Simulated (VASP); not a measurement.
# Al5GaN6 (an interface model) in VASP: single point with PBEsol

Aim: the single point of Al5GaN6 (an interface model) with PBEsol.

Everything below comes from runs of VASP 6.6.1. Logs are shortened: lines on timing, memory, paths and dates and some standing lists are left out, and cuts for length are marked.

### Step 1. The cell of the first run

The cell holds layers of an interface, 12 atoms: a = 3.181 Å, b = 3.181 Å, c = 15.104 Å, α = 90.00°, β = 90.00°, γ = 120.00°.

### Step 2. Single point, PBEsol

INCAR

```
SYSTEM = Al5GaN6
PREC = Accurate ; ENCUT = 520
EDIFF = 1E-6 ; ISMEAR = -1
SIGMA = 0.05 ; LREAL = .False.
LASPH = .True. ; NELM = 120
ALGO = Normal ; ISIF = 2
LWAVE = .False. ; LCHARG = .False.
GGA = PS ; NBANDS = 41
GGA_COMPAT = .False.
```

KPOINTS

```
Automatic mesh
0
Gamma
  6 6 2
  0 0 0
```

POSCAR

```
Al5GaN6
1.0
    2.2490600000     -2.2490600000      0.0000000000
    0.0000000000      2.2490600000     -2.2490600000
    8.7200752573      8.7200752573      8.7200752573
Ga Al N
1 5 6
Direct
    0.0000000000      0.0000000000      0.0027140000
    0.0000000000      0.0000000000      0.5027450000
    0.3333330000      0.6666670000      0.1713300000
    0.3333330000      0.6666670000      0.6684380000
    0.6666670000      0.3333330000      0.3370610000
    0.6666670000      0.3333330000      0.8337780000
    0.0000000000      0.0000000000      0.1325540000
    0.0000000000      0.0000000000      0.6285910000
    0.3333330000      0.6666670000      0.2972270000
    0.3333330000      0.6666670000      0.7943080000
    0.6666670000      0.3333330000      0.4629150000
    0.6666670000      0.3333330000      0.9589610000
```

Potentials or basis: VASP PAW PBE potentials, release 64 (Ga_d, Al, N).

Command:

```console
$ cat potpaw_PBE.64/Ga_d/POTCAR potpaw_PBE.64/Al/POTCAR potpaw_PBE.64/N/POTCAR > POTCAR
$ mpirun -np 1 vasp_std > vasp.out
```

OUTCAR:

```text
SYSTEM = Al5GaN6
   PREC = Accurate
   ENCUT = 520
   EDIFF = 1E-6
   ISMEAR = -1
   LREAL = .False.
   LASPH = .True.
   NELM = 120
   ISIF = 2
   GGA = PS

 ion  position               nearest neighbor table
   1  0.000  0.000  0.003-  12 1.95  12 1.95  12 1.95   7 1.96   3 3.14   3 3.14   3 3.14
   2  0.000  0.000  0.503-   8 1.90  11 1.93  11 1.93  11 1.93   5 3.10   5 3.10   5 3.10   4 3.10
                             4 3.10   4 3.10
   3  0.333  0.667  0.171-   9 1.90   7 1.93   7 1.93   7 1.93   5 3.10   5 3.10   5 3.10   1 3.14
                             1 3.14   1 3.14
   4  0.333  0.667  0.668-  10 1.90   8 1.93   8 1.93   8 1.93   6 3.10   6 3.10   6 3.10   2 3.10
                             2 3.10   2 3.10
   5  0.667  0.333  0.337-  11 1.90   9 1.93   9 1.93   9 1.93   2 3.10   2 3.10   2 3.10   3 3.10
                             3 3.10   3 3.10
   6  0.667  0.333  0.834-  12 1.89  10 1.93  10 1.93  10 1.93   4 3.10   4 3.10   4 3.10
   7  0.000  0.000  0.133-   3 1.93   3 1.93   3 1.93   1 1.96
   8  0.000  0.000  0.629-   2 1.90   4 1.93   4 1.93   4 1.93
   9  0.333  0.667  0.297-   3 1.90   5 1.93   5 1.93   5 1.93
  10  0.333  0.667  0.794-   4 1.90   6 1.93   6 1.93   6 1.93
  11  0.667  0.333  0.463-   5 1.90   2 1.93   2 1.93   2 1.93
  12  0.667  0.333  0.959-   6 1.89   1 1.95   1 1.95   1 1.95

  LATTYP: Found a hexagonal cell.
 ALAT       =     3.1806511546
 C/A-ratio  =     4.7485916114

  Lattice vectors:

 A1 = (   2.2490600000,  -2.2490600000,   0.0000000000)
 A2 = (   0.0000000000,   2.2490600000,  -2.2490600000)
 A3 = (   8.7200752573,   8.7200752573,   8.7200752573)

Analysis of symmetry for initial positions (statically):
=====================================================================
 Subroutine PRICEL returns:
 Original cell was already a primitive cell.

 Routine SETGRP: Setting up the symmetry group for a
 hexagonal supercell.

 Subroutine GETGRP returns: Found  6 space group operations
 (whereof  6 operations were pure point group operations)
 out of a pool of 24 trial point group operations.

The static configuration has the point symmetry C_3v.

Analysis of symmetry for dynamics (positions and initial velocities):
=====================================================================
 Subroutine PRICEL returns:
 Original cell was already a primitive cell.

 Routine SETGRP: Setting up the symmetry group for a
 hexagonal supercell.

 Subroutine GETGRP returns: Found  6 space group operations
 (whereof  6 operations were pure point group operations)
 out of a pool of 24 trial point group operations.

The dynamic configuration has the point symmetry C_3v.

 Subroutine INISYM returns: Found  6 space group operations
 (whereof  6 operations are pure point group operations),
 and found     1 'primitive' translations

----------------------------------------------------------------------------------------

                                     Primitive cell

  volume of cell :     132.3255

  direct lattice vectors                    reciprocal lattice vectors
     2.249060000 -2.249060000  0.000000000     0.296420134 -0.148210067 -0.148210067
     0.000000000  2.249060000 -2.249060000     0.148210067  0.148210067 -0.296420134
     8.720075257  8.720075257  8.720075257     0.038225970  0.038225970  0.038225970

  length of vectors
     3.180651155  3.180651155 15.103613391     0.363039039  0.363039039  0.066209322

  position of ions in fractional coordinates (direct lattice)
     0.000000000  0.000000000  0.002714000
     0.000000000  0.000000000  0.502745000
     0.333333000  0.666667000  0.171330000
     0.333333000  0.666667000  0.668438000
     0.666667000  0.333333000  0.337061000
     0.666667000  0.333333000  0.833778000
     0.000000000  0.000000000  0.132554000
     0.000000000  0.000000000  0.628591000
     0.333333000  0.666667000  0.297227000
     0.333333000  0.666667000  0.794308000
     0.666667000  0.333333000  0.462915000
     0.666667000  0.333333000  0.958961000

  ion indices of the primitive-cell ions
   primitive index   ion index
                 1           1
                 2           2
                 3           3
                 4           4
                 5           5
                 6           6
                 7           7
                 8           8
                 9           9
                10          10
                11          11
                12          12

----------------------------------------------------------------------------------------

 KPOINTS: Automatic mesh

Automatic generation of k-mesh.
 Grid dimensions read from file:
 generate k-points for:    6    6    2

 Generating k-lattice:

  Cartesian coordinates                     Fractional coordinates (reciprocal lattice)
     0.049403356 -0.024701678 -0.024701678     0.166666667  0.000000000  0.000000000
     0.024701678  0.024701678 -0.049403356     0.000000000  0.166666667  0.000000000
     0.019112985  0.019112985  0.019112985     0.000000000  0.000000000  0.500000000

  Length of vectors
     0.060506506  0.060506506  0.033104661

  Shift w.r.t. Gamma in fractional coordinates (k-lattice)
     0.000000000  0.000000000  0.000000000

 Subroutine IBZKPT returns following result:
 ===========================================

 Found     14 irreducible k-points:

 Following reciprocal coordinates:
            Coordinates               Weight
  0.000000  0.000000  0.000000      1.000000
  0.166667  0.000000  0.000000      6.000000
  0.333333  0.000000  0.000000      6.000000
  0.500000  0.000000  0.000000      3.000000
  0.166667  0.166667  0.000000      6.000000
  0.333333  0.166667  0.000000     12.000000
  0.333333  0.333333  0.000000      2.000000
  0.000000  0.000000  0.500000      1.000000
  0.166667  0.000000  0.500000      6.000000
  0.333333  0.000000  0.500000      6.000000
  0.500000  0.000000  0.500000      3.000000
  0.166667  0.166667  0.500000      6.000000
  0.333333  0.166667  0.500000     12.000000
  0.333333  0.333333  0.500000      2.000000
   k-points           NKPTS =     14   k-points in BZ     NKDIM =     14   number of bands    NBANDS=     41
   number of dos      NEDOS =    301   number of ions     NIONS =     12
   total plane-waves  NPLWV =  64512
   dimension x,y,z NGX =    24 NGY =   24 NGZ =  112
   dimension x,y,z NGXF=    48 NGYF=   48 NGZF=  224
   ions per type =               1   5   6
   NGX,Y,Z   is equivalent  to a cutoff of  12.54, 12.54, 12.33 a.u.
   NGXF,Y,Z  is equivalent  to a cutoff of  25.09, 25.09, 24.66 a.u.
 SYSTEM =  Al5GaN6
   PREC   = accura    normal or accurate (medium, high low for compatibility)
   ISTART =      0    job   : 0-new  1-cont  2-samecut
   ICHARG =      2    charge: 1-file 2-atom 10-const
   ISPIN  =      1    spin polarized calculation?
   LNONCOLLINEAR =      F non collinear calculations
   LSORBIT =      F    spin-orbit coupling
   LASPH  =      T    aspherical Exc in radial PAW
   ENCUT  =  520.0 eV  38.22 Ry    6.18 a.u.   5.91  5.91 28.08*2*pi/ulx,y,z
   NELM   =    120;   NELMIN=  2; NELMDL= -5     # of ELM steps
   EDIFF  = 0.1E-05   stopping-criterion for ELM
   LREAL  =      F    real-space projection
   EDIFFG = 0.1E-04   stopping-criterion for IOM
   NSW    =      0    number of steps for IOM
   IBRION =     -1    ionic relax: 0-MD 1-quasi-New 2-CG
   NFREE  =      0    steps in history (QN), initial steepest desc. (CG)
   ISIF   =      2    stress and relaxation
   ISYM   =      2    0-nonsym 1-usesym 2-fastsym
   POTIM  = 0.5000    time-step for ionic-motion
   TEBEG  =    0.0;   TEEND  =   0.0 temperature during run
   PSTRESS=    0.0 pullay stress
   NELECT =      58.0000    total number of electrons
   NUPDOWN=      -1.0000    fix difference up-down
   EMIN   =  10.00;   EMAX   =-10.00  energy-range for DOS
   EFERMI =   0.00;   METHOD = LEGACY
   ISMEAR =    -1;   SIGMA  =   0.05  broadening in eV -4-tet -1-fermi 0-gaus
   EFERMI_NEDOS =   21; number of points for ismear=-14 and -15
   IALGO  =     38    algorithm
   IMIX   =      4    mixing-type and parameters
     AMIX     =   0.40;   BMIX     =  1.00
     AMIX_MAG =   1.60;   BMIX_MAG =  1.00
  volume/ion in A,a.u.               =      11.03        74.41
  Fermi-wavevector in a.u.,A,eV,Ry     =   1.243568  2.350003 21.040894  1.546462
  Thomas-Fermi vector in A             =   2.377873
   LORBIT       =      0    0 simple, 1 ext, 2 COOP (PROOUT), +10 PAW based schemes
   GGA     = PS    functional components
   LHFCALC =     F    Hartree Fock is set to
   AEXX    =    0.0000 exact exchange contribution
   IVDW    =     0    specifies the selected vdW correction
   LEPSILON=     F    determine dielectric tensor
   LRPA    =     F    only Hartree local field effects (RPA)
 non-spin polarized calculation
  energy-cutoff  :      520.00
  volume of cell :      132.33
 maximum number of plane-waves:      3581
 NGX is ok and might be reduce to    24

 number of electron      58.0000004 magnetization

 Free energy of the ion-electron system (eV)
  ---------------------------------------------------
  ext. energy  EPLUGINS =         0.00000000
  ---------------------------------------------------
  free energy    TOTEN  =       -90.94931955 eV

  energy without entropy =      -90.94931955  energy(sigma->0) =      -90.94931955

 E-fermi :   6.7064     XC(G=0): -11.0867

 val. band max:        5.6144077033   @ k =   0.0000   0.0000   0.0000
 cond. band min:       8.5135727963   @ k =   0.5000   0.0000   0.0000
 fundamental gap:      2.8991650930
 Fermi energy:         6.7064273066

 k-point     1 :       0.0000    0.0000    0.0000
  band No.  band energies     occupation
      1      -9.5774      2.00000
      2      -9.2061      2.00000
      3      -9.0863      2.00000
      4      -8.5201      2.00000
      5      -8.0580      2.00000
      6      -7.6187      2.00000
[... 605 lines left out ...]
     40      14.9536      0.00000
     41      15.2222      0.00000

------------------------ aborting loop because EDIFF is reached ----------------------------------------

  FORCE on cell =-STRESS in cart. coord.  units (eV):
  Direction    XX          YY          ZZ          XY          YZ          ZX
  --------------------------------------------------------------------------------------
  -------------------------------------------------------------------------------------
  Total       -5.5969200     -5.5969200     -5.5969200      2.7905732      2.7905732      2.7905732
  in kB      -67.7666649    -67.7666649    -67.7666649     33.7878407     33.7878407     33.7878407
  external PRESSURE =     -67.7666649 kB  Pullay stress =       0.0000000 kB

 VOLUME and BASIS-vectors are now :
 -----------------------------------------------------------------------------
  energy-cutoff  :      520.00
  volume of cell :      132.33
      direct lattice vectors                 reciprocal lattice vectors
     2.249060000 -2.249060000  0.000000000     0.296420134 -0.148210067 -0.148210067
     0.000000000  2.249060000 -2.249060000     0.148210067  0.148210067 -0.296420134
     8.720075257  8.720075257  8.720075257     0.038225970  0.038225970  0.038225970

 POSITION                                       TOTAL-FORCE (eV/Angst)
 -----------------------------------------------------------------------------------
      0.02367      0.02367      0.02367        -0.001604     -0.001604     -0.001604
      4.38397      4.38397      4.38397        -0.002268     -0.002268     -0.002268
      2.24370      2.24370     -0.00536        -0.001651     -0.001651     -0.001651
      6.57852      6.57852      4.32946        -0.002427     -0.002427     -0.002427
      4.43857      2.18951      2.18951        -0.001887     -0.001887     -0.001887
      8.76998      6.52092      6.52092        -0.003396     -0.003396     -0.003396
      1.15588      1.15588      1.15588        -0.002897     -0.002897     -0.002897
      5.48136      5.48136      5.48136         0.002384      0.002384      0.002384
      3.34153      3.34153      1.09247         0.002026      0.002026      0.002026
      7.67611      7.67611      5.42705         0.002333      0.002333      0.002333
      5.53603      3.28697      3.28697         0.002205      0.002205      0.002205
      9.86159      7.61252      7.61253         0.007183      0.007183      0.007183
 -----------------------------------------------------------------------------------
    total drift:                                0.001260      0.000891      0.001260

  FREE ENERGIE OF THE ION-ELECTRON SYSTEM (eV)
  ---------------------------------------------------
  free  energy   TOTEN  =       -90.9493195524 eV

  energy  without entropy=      -90.9493195523  energy(sigma->0) =      -90.94931955
```

It took 73 s on 1 thread of Intel Xeon 8481C, shared host; peak memory 0.26 GiB.

What came out:

* Free energy: -90.9493 eV
* Pressure: -6.8 GPa
* Largest force: 0.012 eV/Å
* Band gap on the k mesh: 2.90 eV (least direct gap 3.02 eV)

Forces in eV/Å, atoms in the order of the input:
```
Ga  -0.002 -0.002 -0.002
Al  -0.002 -0.002 -0.002
Al  -0.002 -0.002 -0.002
Al  -0.002 -0.002 -0.002
Al  -0.002 -0.002 -0.002
Al  -0.003 -0.003 -0.003
N   -0.003 -0.003 -0.003
N    0.002  0.002  0.002
N    0.002  0.002  0.002
N    0.002  0.002  0.002
N    0.002  0.002  0.002
N    0.007  0.007  0.007
```

Levels at points of the mesh, in eV from the valence-band top:
| k point | band 27 | band 28 | band 29 | band 30 | band 31 | band 32 |
| --- | --- | --- | --- | --- | --- | --- |
| (0.00, 0.00, 0.00) | -0.08 | 0.00 | 0.00 | 3.02 | 4.35 | 4.62 |
| (0.50, 0.00, 0.00) | -1.21 | -0.79 | -0.69 | 2.90 | 4.12 | 4.33 |
| (0.00, 0.00, 0.50) | -0.50 | 0.00 | 0.00 | 3.35 | 3.76 | 5.09 |
| (0.50, 0.00, 0.50) | -1.02 | -0.97 | -0.87 | 3.18 | 3.43 | 5.29 |

Caveat: the PAW data sets were made with another functional, which shifts forces and pressure a little.
